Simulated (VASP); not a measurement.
# B3Ru5 (P6/mmm) in VASP: single point with PBE

Aim: the single point of B3Ru5 with PBE.

Program: VASP 6.6.1. These are calculated values, not measurements. Logs are shortened: lines on timing, memory, paths and dates and some standing lists are left out, and cuts for length are marked.

**1. The cell of the first run**

It takes space group P6/mmm (No. 191, hexagonal). Conventional cell: a = 4.900 Å, b = 4.900 Å, c = 4.731 Å, α = 90.00°, β = 90.00°, γ = 120.00°. B (site symmetry 6mm) has 2 B at 1.58 Å within 2.1 Å. B (site symmetry 6/mmm) has 2 B at 1.58 Å within 2.1 Å. Ru (site symmetry mmm) has 8 Ru at 2.45 to 2.76 Å and 6 B at 2.45 to 2.91 Å within 3.2 Å. Ru (site symmetry -6m2) has 9 Ru at 2.76 to 2.83 Å and 12 B at 2.94 to 3.69 Å within 3.7 Å.

The cell was generated, and may not be a known phase.

**2. Single point, PBE**

Contents of INCAR:

```
SYSTEM = B3Ru5
PREC = Accurate
ENCUT = 500
EDIFF = 1E-6
ISMEAR = 0
SIGMA = 0.2
LREAL = .FALSE.
LASPH = .TRUE.
NELM = 120
ALGO = Normal
ISIF = 2
LWAVE = .FALSE.
LCHARG = .TRUE.
GGA = PE
LELF = .TRUE.
LVHAR = .TRUE.
NBANDS = 50
GGA_COMPAT = .FALSE.
```

Contents of KPOINTS:

```
regular mesh
0
G
  4 4 3
  0 0 0
```

Contents of POSCAR:

```
B3Ru5
1.0
    4.8995625614      0.0000000000      0.0000000000
   -2.4497812807      4.2431456456      0.0000000000
    0.0000000000      0.0000000000      4.7314702869
B Ru
3 5
Direct
    0.0000000000      0.0000000000      0.6668227589
    0.0000000000      0.0000000000      0.3331772411
    0.0000000000      0.0000000000      0.0000000000
    0.5000000000      0.0000000000      0.0000000000
    0.0000000000      0.5000000000      0.0000000000
    0.5000000000      0.5000000000      0.0000000000
    0.3333333333      0.6666666667      0.5000000000
    0.6666666667      0.3333333333      0.5000000000
```

Potentials or basis: VASP PAW PBE potentials, release 64 (B, Ru_pv).

Run with:

```console
$ cat potpaw_PBE.64/B/POTCAR potpaw_PBE.64/Ru_pv/POTCAR > POTCAR
$ mpirun -np 1 vasp_std > vasp.out
```

OUTCAR:

```text
SYSTEM = B3Ru5
   PREC = Accurate
   ENCUT = 500
   EDIFF = 1E-6
   ISMEAR = 0
   LREAL = .FALSE.
   LASPH = .TRUE.
   NELM = 120
   ISIF = 2
   GGA = PE

 ion  position               nearest neighbor table
   1  0.000  0.000  0.667-   3 1.58   2 1.58
   2  0.000  0.000  0.333-   3 1.58   1 1.58
   3  0.000  0.000  0.000-   1 1.58   2 1.58   5 2.45   6 2.45   5 2.45   6 2.45   4 2.45   4 2.45

   4  0.500  0.000  0.000-   5 2.45   6 2.45   6 2.45   5 2.45   3 2.45   3 2.45   8 2.76   7 2.76
                             8 2.76   7 2.76
   5  0.000  0.500  0.000-   3 2.45   4 2.45   3 2.45   4 2.45   6 2.45   6 2.45   8 2.76   7 2.76
                             8 2.76   7 2.76
   6  0.500  0.500  0.000-   3 2.45   4 2.45   4 2.45   3 2.45   5 2.45   5 2.45   8 2.76   7 2.76
                             8 2.76   7 2.76
   7  0.333  0.667  0.500-   4 2.76   4 2.76   5 2.76   5 2.76   6 2.76   6 2.76   8 2.83   8 2.83
                             8 2.83
   8  0.667  0.333  0.500-   4 2.76   4 2.76   5 2.76   5 2.76   6 2.76   6 2.76   7 2.83   7 2.83
                             7 2.83

  LATTYP: Found a hexagonal cell.
 ALAT       =     4.8995625614
 C/A-ratio  =     0.9656923914

  Lattice vectors:

 A1 = (   4.8995625614,   0.0000000000,   0.0000000000)
 A2 = (  -2.4497812807,   4.2431456456,   0.0000000000)
 A3 = (   0.0000000000,   0.0000000000,   4.7314702869)

Analysis of symmetry for initial positions (statically):
=====================================================================
 Subroutine PRICEL returns:
 Original cell was already a primitive cell.

 Routine SETGRP: Setting up the symmetry group for a
 hexagonal supercell.

 Subroutine GETGRP returns: Found 24 space group operations
 (whereof 24 operations were pure point group operations)
 out of a pool of 24 trial point group operations.

The static configuration has the point symmetry D_6h.

Analysis of symmetry for dynamics (positions and initial velocities):
=====================================================================
 Subroutine PRICEL returns:
 Original cell was already a primitive cell.

 Routine SETGRP: Setting up the symmetry group for a
 hexagonal supercell.

 Subroutine GETGRP returns: Found 24 space group operations
 (whereof 24 operations were pure point group operations)
 out of a pool of 24 trial point group operations.

The dynamic configuration has the point symmetry D_6h.

 Subroutine INISYM returns: Found 24 space group operations
 (whereof 24 operations are pure point group operations),
 and found     1 'primitive' translations

----------------------------------------------------------------------------------------

                                     Primitive cell

  volume of cell :      98.3652

  direct lattice vectors                    reciprocal lattice vectors
     4.899562561  0.000000000  0.000000000     0.204099853  0.117837105  0.000000000
    -2.449781281  4.243145646  0.000000000     0.000000000  0.235674210  0.000000000
     0.000000000  0.000000000  4.731470287     0.000000000  0.000000000  0.211350794

  length of vectors
     4.899562561  4.899562561  4.731470287     0.235674210  0.235674210  0.211350794

  position of ions in fractional coordinates (direct lattice)
     0.000000000  0.000000000  0.666822759
     0.000000000  0.000000000  0.333177241
     0.000000000  0.000000000  0.000000000
     0.500000000  0.000000000  0.000000000
     0.000000000  0.500000000  0.000000000
     0.500000000  0.500000000  0.000000000
     0.333333333  0.666666667  0.500000000
     0.666666667  0.333333333  0.500000000

  ion indices of the primitive-cell ions
   primitive index   ion index
                 1           1
                 2           2
                 3           3
                 4           4
                 5           5
                 6           6
                 7           7
                 8           8

----------------------------------------------------------------------------------------

 KPOINTS: regular mesh

Automatic generation of k-mesh.
 Grid dimensions read from file:
 generate k-points for:    4    4    3

 Generating k-lattice:

  Cartesian coordinates                     Fractional coordinates (reciprocal lattice)
     0.051024963  0.029459276  0.000000000     0.250000000  0.000000000  0.000000000
     0.000000000  0.058918553  0.000000000     0.000000000  0.250000000  0.000000000
     0.000000000  0.000000000  0.070450265     0.000000000  0.000000000  0.333333333

  Length of vectors
     0.058918553  0.058918553  0.070450265

  Shift w.r.t. Gamma in fractional coordinates (k-lattice)
     0.000000000  0.000000000  0.000000000

 Subroutine IBZKPT returns following result:
 ===========================================

 Found      8 irreducible k-points:

 Following reciprocal coordinates:
            Coordinates               Weight
  0.000000  0.000000  0.000000      1.000000
  0.250000  0.000000  0.000000      6.000000
  0.500000  0.000000  0.000000      3.000000
  0.250000  0.250000  0.000000      6.000000
  0.000000  0.000000  0.333333      2.000000
  0.250000  0.000000  0.333333     12.000000
  0.500000  0.000000  0.333333      6.000000
  0.250000  0.250000  0.333333     12.000000
   k-points           NKPTS =      8   k-points in BZ     NKDIM =      8   number of bands    NBANDS=     50
   number of dos      NEDOS =    301   number of ions     NIONS =      8
   total plane-waves  NPLWV =  46656
   dimension x,y,z NGX =    36 NGY =   36 NGZ =   36
   dimension x,y,z NGXF=    72 NGYF=   72 NGZF=   72
   ions per type =               3   5
   NGX,Y,Z   is equivalent  to a cutoff of  12.22, 12.22, 12.65 a.u.
   NGXF,Y,Z  is equivalent  to a cutoff of  24.43, 24.43, 25.30 a.u.
 SYSTEM =  B3Ru5
   PREC   = accura    normal or accurate (medium, high low for compatibility)
   ISTART =      0    job   : 0-new  1-cont  2-samecut
   ICHARG =      2    charge: 1-file 2-atom 10-const
   ISPIN  =      1    spin polarized calculation?
   LNONCOLLINEAR =      F non collinear calculations
   LSORBIT =      F    spin-orbit coupling
   LASPH  =      T    aspherical Exc in radial PAW
   ENCUT  =  500.0 eV  36.75 Ry    6.06 a.u.   8.93  8.93  8.63*2*pi/ulx,y,z
   NELM   =    120;   NELMIN=  2; NELMDL= -5     # of ELM steps
   EDIFF  = 0.1E-05   stopping-criterion for ELM
   LREAL  =      F    real-space projection
   EDIFFG = 0.1E-04   stopping-criterion for IOM
   NSW    =      0    number of steps for IOM
   IBRION =     -1    ionic relax: 0-MD 1-quasi-New 2-CG
   NFREE  =      0    steps in history (QN), initial steepest desc. (CG)
   ISIF   =      2    stress and relaxation
   ISYM   =      2    0-nonsym 1-usesym 2-fastsym
   POTIM  = 0.5000    time-step for ionic-motion
   TEBEG  =    0.0;   TEEND  =   0.0 temperature during run
   PSTRESS=    0.0 pullay stress
   NELECT =      79.0000    total number of electrons
   NUPDOWN=      -1.0000    fix difference up-down
   EMIN   =  10.00;   EMAX   =-10.00  energy-range for DOS
   EFERMI =   0.00;   METHOD = LEGACY
   ISMEAR =     0;   SIGMA  =   0.20  broadening in eV -4-tet -1-fermi 0-gaus
   EFERMI_NEDOS =   21; number of points for ismear=-14 and -15
   IALGO  =     38    algorithm
   IMIX   =      4    mixing-type and parameters
     AMIX     =   0.40;   BMIX     =  1.00
     AMIX_MAG =   1.60;   BMIX_MAG =  1.00
  volume/ion in A,a.u.               =      12.30        82.98
  Fermi-wavevector in a.u.,A,eV,Ry     =   1.521727  2.875647 31.506372  2.315653
  Thomas-Fermi vector in A             =   2.630403
   LORBIT       =      0    0 simple, 1 ext, 2 COOP (PROOUT), +10 PAW based schemes
   GGA     = PE    functional components
   LHFCALC =     F    Hartree Fock is set to
   AEXX    =    0.0000 exact exchange contribution
   IVDW    =     0    specifies the selected vdW correction
   LEPSILON=     F    determine dielectric tensor
   LRPA    =     F    only Hartree local field effects (RPA)
 non-spin polarized calculation
 Gauss-broadening in eV      SIGMA  =   0.20
  energy-cutoff  :      500.00
  volume of cell :       98.37
 maximum number of plane-waves:      2507
 NGX is ok and might be reduce to    36

 number of electron      78.9999973 magnetization

 Free energy of the ion-electron system (eV)
  ---------------------------------------------------
  ext. energy  EPLUGINS =         0.00000000
  ---------------------------------------------------
  free energy    TOTEN  =       -60.06541921 eV

  energy without entropy =      -59.89270031  energy(sigma->0) =      -59.97905976

 E-fermi :  10.0503     XC(G=0): -12.9643

 val. band max:       10.0026909553   @ k =   0.2500   0.0000   0.0000
 cond. band min:      10.0516904591   @ k =   0.5000   0.0000   0.3333
 fundamental gap:      0.0489995038
 Fermi energy:        10.0503368343

 k-point     1 :       0.0000    0.0000    0.0000
  band No.  band energies     occupation
      1     -34.2426      2.00000
      2     -33.4217      2.00000
      3     -33.4217      2.00000
      4     -33.1837      2.00000
      5     -32.7465      2.00000
      6     -32.7465      2.00000
[... 42 lines left out ...]
     49      13.8873      0.00000
     50      14.9113      0.00000

 k-point     2 :       0.2500    0.0000    0.0000
  band No.  band energies     occupation
      1     -34.0720      2.00000
      2     -33.4005      2.00000
      3     -33.2927      2.00000
      4     -33.1409      2.00000
      5     -32.8314      2.00000
      6     -32.7466      2.00000
[... 42 lines left out ...]
     49      14.0261      0.00000
     50      14.2539      0.00000

 k-point     3 :       0.5000    0.0000    0.0000
  band No.  band energies     occupation
      1     -33.8498      2.00000
      2     -33.2867      2.00000
      3     -33.0715      2.00000
      4     -33.0678      2.00000
      5     -33.0021      2.00000
      6     -32.9419      2.00000
[... 254 lines left out ...]
     49      14.2397      0.00000
     50      14.7972      0.00000

 k-point     8 :       0.2500    0.2500    0.3333
  band No.  band energies     occupation
      1     -33.8268      2.00000
      2     -33.4400      2.00000
      3     -33.0685      2.00000
      4     -33.0237      2.00000
      5     -32.9618      2.00000
      6     -32.9022      2.00000
[... 42 lines left out ...]
     49      13.6779      0.00000
     50      15.5810      0.00000

------------------------ aborting loop because EDIFF is reached ----------------------------------------

  FORCE on cell =-STRESS in cart. coord.  units (eV):
  Direction    XX          YY          ZZ          XY          YZ          ZX
  --------------------------------------------------------------------------------------
  -------------------------------------------------------------------------------------
  Total        0.2800860      0.2800860      0.1110942      0.0000000      0.0000000      0.0000000
  in kB        4.5620562      4.5620562      1.8095089      0.0000000      0.0000000      0.0000000
  external PRESSURE =       3.6445404 kB  Pullay stress =       0.0000000 kB

 VOLUME and BASIS-vectors are now :
 -----------------------------------------------------------------------------
  energy-cutoff  :      500.00
  volume of cell :       98.37
      direct lattice vectors                 reciprocal lattice vectors
     4.899562561  0.000000000  0.000000000     0.204099853  0.117837105  0.000000000
    -2.449781281  4.243145646  0.000000000     0.000000000  0.235674210  0.000000000
     0.000000000  0.000000000  4.731470287     0.000000000  0.000000000  0.211350794

 POSITION                                       TOTAL-FORCE (eV/Angst)
 -----------------------------------------------------------------------------------
      0.00000      0.00000      3.15505        -0.000000      0.000000      0.074662
      0.00000      0.00000      1.57642        -0.000000     -0.000000     -0.074662
      0.00000      0.00000      0.00000        -0.000000     -0.000000      0.000000
      2.44978      0.00000      0.00000        -0.000000     -0.000000      0.000000
     -1.22489      2.12157      0.00000        -0.000000     -0.000000      0.000000
      1.22489      2.12157      0.00000        -0.000000     -0.000000      0.000000
     -0.00000      2.82876      2.36574         0.000000     -0.000000      0.000000
      2.44978      1.41438      2.36574        -0.000000     -0.000000      0.000000
 -----------------------------------------------------------------------------------
    total drift:                                0.000000     -0.000000     -0.000000

  FREE ENERGIE OF THE ION-ELECTRON SYSTEM (eV)
  ---------------------------------------------------
  free  energy   TOTEN  =       -60.0654192068 eV

  energy  without entropy=      -59.8927003108  energy(sigma->0) =      -59.97905976
```

Wall time 48 s (1 thread of Intel Xeon (Emerald Rapids), shared host); peak memory 0.21 GiB.

Results:

* Free energy: -60.0654 eV
* Pressure: 0.4 GPa
* Largest force: 0.075 eV/Å
* Band gap on the k mesh: zero (an odd number of electrons rules out a gap without spin polarisation)

Forces in eV/Å, atoms in the order of the input:
```
B    0.000  0.000  0.075
B    0.000  0.000 -0.075
B    0.000  0.000  0.000
Ru   0.000  0.000  0.000
Ru   0.000  0.000  0.000
Ru   0.000  0.000  0.000
Ru   0.000  0.000  0.000
Ru   0.000  0.000  0.000
```

Stress tensor (GPa, compression positive):
```
0.46 0.00 0.00
0.00 0.46 0.00
0.00 0.00 0.18
```

Levels at points of the mesh, in eV from the Fermi level:
| k point | band 36 | band 37 | band 38 | band 39 | band 40 | band 41 | band 42 | band 43 |
| --- | --- | --- | --- | --- | --- | --- | --- | --- |
| (0.00, 0.00, 0.00) | -0.46 | -0.46 | -0.21 | -0.21 | 0.13 | 0.13 | 0.14 | 0.46 |
| (0.50, 0.00, 0.00) | -1.37 | -0.89 | -0.61 | -0.38 | -0.21 | -0.19 | -0.12 | 0.05 |

Caveat: the k points lie up to 0.44 Å⁻¹ apart, too coarse for converged energies and pressures of a metal.

The gap in the log of VASP goes by the Fermi energy; the results here count the filled bands.